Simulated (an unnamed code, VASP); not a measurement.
## Be6Tl in VASP and in the unnamed code

```xyz
7
Lattice="5.0733 0.0000 0.0000 0.0000 5.0733 0.0000 0.0000 0.0000 5.0733" Properties=species:S:1:pos:R:3 pbc="T T T"
Be    1.0125    2.5366    2.5366
Be    2.5366    1.0125    2.5366
Be    4.0608    2.5366    2.5366
Be    2.5366    4.0608    2.5366
Be    2.5366    2.5366    1.0125
Be    2.5366    2.5366    4.0608
Tl    0.0000    0.0000    0.0000
```

Change from the starting cell: species swapped into the GdB6 type (Pm-3m, No. 221).

Alike in both runs: task relaxation of cell and atoms; functional PBE; k mesh 8 × 8 × 8; occupations gaussian, width 0.1 eV; no spin polarisation.

|  | VASP | unnamed code |
| --- | --- | --- |
| version | VASP 6.6.1 | unnamed code |
| potentials or method | VASP PAW PBE potentials, release 64 (Be, Tl_d) | scalar-relativistic, plane waves, PAW |
| plane-wave cutoff (eV) | 600 | 420 |
| valence electrons in the cell | 25 | 25 |

The unnamed code gave:

| Quantity | Value |
| --- | --- |
| gap on the k mesh at the Fermi level, each at its own relaxed structure (eV) | none |
| relaxed volume (Å³/atom) | 18.75 |
| relaxed length of the cell vector where the two differ most in proportion (Å) | 5.082 |

Question: What did VASP give for the same quantities?

Answer: gap on the k mesh at the Fermi level, each at its own relaxed structure (eV): none; relaxed volume (Å³/atom): 18.77; relaxed length of the cell vector where the two differ most in proportion (Å): 5.084.

A gap of «none» marks a metal or a gap that the smearing closes.

Neither program's run includes spin-orbit coupling.

Time and hardware:

|  | VASP | unnamed code |
| --- | --- | --- |
| wall time | not given | 5.8 s |
| run on | 1 core | 1 thread |
| processor | Intel Xeon Platinum 8559C (Emerald Rapids) | AMD EPYC 9R45 (Zen 5) |
| launch command | `mpirun -np 1 vasp_std > vasp.out` | `dft run input.yaml --threads 1 --pin off --max-ram 2560MiB --backend cpu --events-out ev --progress --plain --runs-dir out` |

Each time is that of a single run on a host shared with other jobs, which can slow it. The unnamed code's time covers its whole relaxation, of 4 steps. The unnamed code was a development build.
